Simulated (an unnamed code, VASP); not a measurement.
Y: VASP beside the unnamed code

```
Y
1.0
     0.00000    2.48500    2.42287
     2.48500    0.00000    2.42287
     2.48500    2.48500    0.00000
Y
1
Direct
  0.00000 0.00000 0.00000
```

Change from the starting cell: strain +0.000 along x and y, -0.025 along z, atoms carried along.

Alike in both runs: task single point; functional PBEsol; k mesh 16 × 16 × 16; occupations gaussian, width 0.15 eV; no spin polarisation.

```csv
,VASP,unnamed code
version,VASP 6.6.1,unnamed code
potentials or method,"VASP PAW PBE potentials, release 64 (Y_sv)","scalar-relativistic, plane waves, PAW"
plane-wave cutoff (eV),520,420
valence electrons in the cell,11,11
```

```tsv
	VASP	unnamed code	unnamed code less VASP
gap on the k mesh at the Fermi level (eV)	none	none	-
pressure (GPa)	1.2	1.3	+0.16
traceless stress, the component that is largest in VASP (GPa)	0.50	0.50	-0.006
```

VASP's potentials were made for PBE, not for PBEsol. A gap of «none» marks a metal or a gap that the smearing closes.

Run times:

- unnamed code: 5.4 s of wall time on 1 thread of an Arm Neoverse V1, started by `dft run input.yaml --threads 1 --pin off --max-ram 2560MiB --backend cpu --events-out ev --progress --plain --runs-dir out`.

Each time is that of a single run on a shared host, so it is rough. A run may also have computed things that aren't shown. The unnamed code was a development build.
